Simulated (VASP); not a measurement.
# Si2Ni (I4/mmm) in VASP: further runs

Runs on Si2Ni. Level: PBE. Tasks: single point.

All numbers are computed with VASP 6.6.1; they aren't measurements. Logs are shortened: lines on timing, memory, paths and dates and some standing lists are left out, and cuts for length are marked.

## 1. The cell of the first run

It takes space group I4/mmm (No. 139, tetragonal). The conventional cell has a = 3.868 Å, b = 3.868 Å, c = 5.419 Å, α = 90.00°, β = 90.00°, γ = 90.00°. Si (site symmetry -4m2) has 4 Ni at 2.36 Å and 6 Si at 2.71 to 2.74 Å within 3.1 Å. Within 3.1 Å of Ni (site symmetry 4/mmm) lie 8 Si at 2.36 Å.

## 2. Single point, PBE

The input, INCAR:

```
  PREC = Accurate
  ENCUT = 600
  EDIFF = 1E-6
  ISMEAR = 0
  SIGMA = 0.1
  LREAL = F
  LASPH = T
  NELM = 120
  ALGO = Normal
  ISIF = 2
  LWAVE = F
  LCHARG = T
  GGA = PE
  LELF = T
  LVHAR = T
  NBANDS = 16
  ISYM = 0
  GGA_COMPAT = F
```

The input, KPOINTS:

```
regular mesh
0
Gamma
  9 9 13
```

The input, POSCAR:

```
Si2Ni
1.0
    3.8679403904      0.0000000000      0.0000000000
    0.0000000000      3.8679403904      0.0000000000
   -1.9339701952     -1.9339701952      2.7094768639
Si Ni
2 1
Direct
    0.7500000000      0.2500000000      0.5000000000
    0.2500000000      0.7500000000      0.5000000000
    0.0000000000      0.0000000000      0.0000000000
```

Potentials or basis: VASP PAW PBE potentials, release 64 (Si, Ni).

Run with:

```console
cat potpaw_PBE.64/Si/POTCAR potpaw_PBE.64/Ni/POTCAR > POTCAR
mpirun -np 1 vasp_std > vasp.out
```

OUTCAR:

```text
PREC = Accurate
   ENCUT = 600
   EDIFF = 1E-6
   ISMEAR = 0
   LREAL = F
   LASPH = T
   NELM = 120
   ISIF = 2
   GGA = PE
   ISYM = 0

 ion  position               nearest neighbor table
   1  0.750  0.250  0.500-   3 2.36   3 2.36   3 2.36   3 2.36   2 2.71   2 2.71   2 2.74   2 2.74
                             2 2.74   2 2.74
   2  0.250  0.750  0.500-   3 2.36   3 2.36   3 2.36   3 2.36   1 2.71   1 2.71   1 2.74   1 2.74
                             1 2.74   1 2.74
   3  0.000  0.000  0.000-   1 2.36   2 2.36   1 2.36   2 2.36   1 2.36   2 2.36   1 2.36   2 2.36

IMPORTANT INFORMATION: All symmetrisations will be switched off!
NOSYMM: (Re-)initialisation of all symmetry stuff for point group C_1.

----------------------------------------------------------------------------------------

                                     Primitive cell

  volume of cell :      40.5364

  direct lattice vectors                    reciprocal lattice vectors
     3.867940390  0.000000000  0.000000000     0.258535525  0.000000000  0.184537468
     0.000000000  3.867940390  0.000000000     0.000000000  0.258535525  0.184537468
    -1.933970195 -1.933970195  2.709476864     0.000000000  0.000000000  0.369074936

  length of vectors
     3.867940390  3.867940390  3.849902117     0.317639253  0.317639253  0.369074936

  position of ions in fractional coordinates (direct lattice)
     0.750000000  0.250000000  0.500000000
     0.250000000  0.750000000  0.500000000
     0.000000000  0.000000000  0.000000000

  ion indices of the primitive-cell ions
   primitive index   ion index
                 1           1
                 2           2
                 3           3

----------------------------------------------------------------------------------------

 KPOINTS: regular mesh

Automatic generation of k-mesh.
 Grid dimensions read from file:
 generate k-points for:    9    9   13

 Generating k-lattice:

  Cartesian coordinates                     Fractional coordinates (reciprocal lattice)
     0.028726169  0.000000000  0.020504163     0.111111111  0.000000000  0.000000000
     0.000000000  0.028726169  0.020504163     0.000000000  0.111111111  0.000000000
     0.000000000  0.000000000  0.028390380     0.000000000  0.000000000  0.076923077

  Length of vectors
     0.035293250  0.035293250  0.028390380

  Shift w.r.t. Gamma in fractional coordinates (k-lattice)
     0.000000000  0.000000000  0.000000000

[... 71 lines left out ...]
   NELM   =    120;   NELMIN=  2; NELMDL= -5     # of ELM steps
   EDIFF  = 0.1E-05   stopping-criterion for ELM
   LREAL  =      F    real-space projection
   EDIFFG = 0.1E-04   stopping-criterion for IOM
   NSW    =      0    number of steps for IOM
   IBRION =     -1    ionic relax: 0-MD 1-quasi-New 2-CG
   NFREE  =      0    steps in history (QN), initial steepest desc. (CG)
   ISIF   =      2    stress and relaxation
   ISYM   =      0    0-nonsym 1-usesym 2-fastsym
   POTIM  = 0.5000    time-step for ionic-motion
   TEBEG  =    0.0;   TEEND  =   0.0 temperature during run
   PSTRESS=    0.0 pullay stress
   NELECT =      18.0000    total number of electrons
   NUPDOWN=      -1.0000    fix difference up-down
   EMIN   =  10.00;   EMAX   =-10.00  energy-range for DOS
   EFERMI =   0.00;   METHOD = LEGACY
   ISMEAR =     0;   SIGMA  =   0.10  broadening in eV -4-tet -1-fermi 0-gaus
   EFERMI_NEDOS =   21; number of points for ismear=-14 and -15
   IALGO  =     38    algorithm
   IMIX   =      4    mixing-type and parameters
     AMIX     =   0.40;   BMIX     =  1.00
     AMIX_MAG =   1.60;   BMIX_MAG =  1.00
  volume/ion in A,a.u.               =      13.51        91.18
  Fermi-wavevector in a.u.,A,eV,Ry     =   1.248966  2.360204 21.223952  1.559916
  Thomas-Fermi vector in A             =   2.383028
   LORBIT       =      0    0 simple, 1 ext, 2 COOP (PROOUT), +10 PAW based schemes
   GGA     = PE    functional components
   LHFCALC =     F    Hartree Fock is set to
   AEXX    =    0.0000 exact exchange contribution
   IVDW    =     0    specifies the selected vdW correction
   LEPSILON=     F    determine dielectric tensor
   LRPA    =     F    only Hartree local field effects (RPA)
 non-spin polarized calculation
 Gauss-broadening in eV      SIGMA  =   0.10
  energy-cutoff  :      600.00
  volume of cell :       40.54
 maximum number of plane-waves:      1371
   NGX = 15   NGY = 15   NGZ = 15

 number of electron      17.9999997 magnetization

 Free energy of the ion-electron system (eV)
  ---------------------------------------------------
  ext. energy  EPLUGINS =         0.00000000
  ---------------------------------------------------
  free energy    TOTEN  =       -17.37157652 eV

  energy without entropy =      -17.36720548  energy(sigma->0) =      -17.36939100

 E-fermi :  10.0814     XC(G=0): -11.4676

 val. band max:       10.0740015999   @ k =   0.1111  -0.2222   0.0769
 cond. band min:      10.0906624838   @ k =   0.1111   0.1111   0.3846
 fundamental gap:      0.0166608839
 Fermi energy:        10.0813816992

 k-point     1 :       0.0000    0.0000    0.0000
  band No.  band energies     occupation
      1      -3.5341      2.00000
      2       5.0194      2.00000
      3       5.0545      2.00000
      4       5.0555      2.00000
      5       6.6949      2.00000
      6       6.7244      2.00000
[... 433 lines left out ...]
      3       5.3854      2.00000
      4       5.3890      2.00000
      5       6.6784      2.00000
      6       6.6914      2.00000
[... 8 lines left out ...]
     15      16.8356      0.00000
     16      17.4056      0.00000

 [... further k-points ...]

------------------------ aborting loop because EDIFF is reached ----------------------------------------

  FORCE on cell =-STRESS in cart. coord.  units (eV):
  Direction    XX          YY          ZZ          XY          YZ          ZX
  --------------------------------------------------------------------------------------
  -------------------------------------------------------------------------------------
  Total       -0.2001007     -0.2001045     -0.0234461      0.0049411     -0.0000539     -0.0000517
  in kB       -7.9088673     -7.9090168     -0.9266956      0.1952954     -0.0021301     -0.0020421
  external PRESSURE =      -5.5815266 kB  Pullay stress =       0.0000000 kB

 VOLUME and BASIS-vectors are now :
 -----------------------------------------------------------------------------
  energy-cutoff  :      600.00
  volume of cell :       40.54
      direct lattice vectors                 reciprocal lattice vectors
     3.867940390  0.000000000  0.000000000     0.258535525  0.000000000  0.184537468
     0.000000000  3.867940390  0.000000000     0.000000000  0.258535525  0.184537468
    -1.933970195 -1.933970195  2.709476864     0.000000000  0.000000000  0.369074936

 POSITION                                       TOTAL-FORCE (eV/Angst)
 -----------------------------------------------------------------------------------
      1.93397      0.00000      1.35474        -0.006785      0.006785      0.000000
      0.00000      1.93397      1.35474         0.006785     -0.006785      0.000000
      0.00000      0.00000      0.00000         0.000000      0.000000     -0.000000
 -----------------------------------------------------------------------------------
    total drift:                                0.000000      0.000000     -0.000000

  FREE ENERGIE OF THE ION-ELECTRON SYSTEM (eV)
  ---------------------------------------------------
  free  energy   TOTEN  =       -17.3715765215 eV

  energy  without entropy=      -17.3672054808  energy(sigma->0) =      -17.36939100
```

Run time: 7.5 min. Hardware: 1 thread of Oxide Virtual Turin-like, shared host; peak memory 0.46 GiB.

Results:

| Property | Result |
| --- | --- |
| Free energy | -17.3716 eV |
| Pressure | -0.6 GPa |
| Largest force | 0.010 eV/Å |
| Band gap on the k mesh | zero (bands 9 and 10 overlap by 2.22 eV) |

Forces on the atoms (eV/Å):
```
Si  -0.007  0.007  0.000
Si   0.007 -0.007  0.000
Ni   0.000  0.000  0.000
```

Stress tensor (GPa, compression positive):
```
-0.79  0.02  0.00
 0.02 -0.79  0.00
 0.00  0.00 -0.09
```

## 3. Single point, PBE

The input, INCAR:

```
SYSTEM = Si2Ni
PREC = Accurate
ENCUT = 600
EDIFF = 1E-6
ISMEAR = 0
SIGMA = 0.1
LREAL = .FALSE.
LASPH = .TRUE.
NELM = 120
ALGO = Normal
ISIF = 2
LWAVE = .FALSE.
LCHARG = .FALSE.
GGA = PE
NBANDS = 16
ISYM = 0
GGA_COMPAT = .FALSE.
```

The input, KPOINTS:

```
regular mesh
0
G
  9 9 13
  0 0 0
```

POSCAR is that of step 2.

Potentials or basis: VASP PAW PBE potentials, release 64 (Si, Ni).

Run with:

```console
cat potpaw_PBE.64/Si/POTCAR potpaw_PBE.64/Ni/POTCAR > POTCAR
mpirun -np 1 vasp_std > vasp.out
```

Run time: 8 min. Hardware: 1 thread of Oxide Virtual Turin-like, shared host; peak memory 0.47 GiB.

It converged, with:

```
Free energy            : -17.3716 eV
Pressure               : -0.6 GPa
Largest force          : 0.010 eV/Å
Band gap on the k mesh : zero (bands 9 and 10 overlap by 2.22 eV)
```

Forces on the atoms (eV/Å):
```
Si  -0.007  0.007  0.000
Si   0.007 -0.007  0.000
Ni   0.000  0.000  0.000
```

Stress tensor (GPa, compression positive):
```
-0.79  0.02  0.00
 0.02 -0.79  0.00
 0.00  0.00 -0.09
```

Levels at points of the mesh, in eV from the Fermi level:
| k point | band 7 | band 8 | band 9 | band 10 | band 11 | band 12 |
| --- | --- | --- | --- | --- | --- | --- |
| (0.00, 0.00, 0.00) | -0.51 | 1.58 | 1.70 | 1.70 | 2.28 | 2.28 |

Spin polarisation is off, so any magnetic state and its effect on volume and gap are missing.
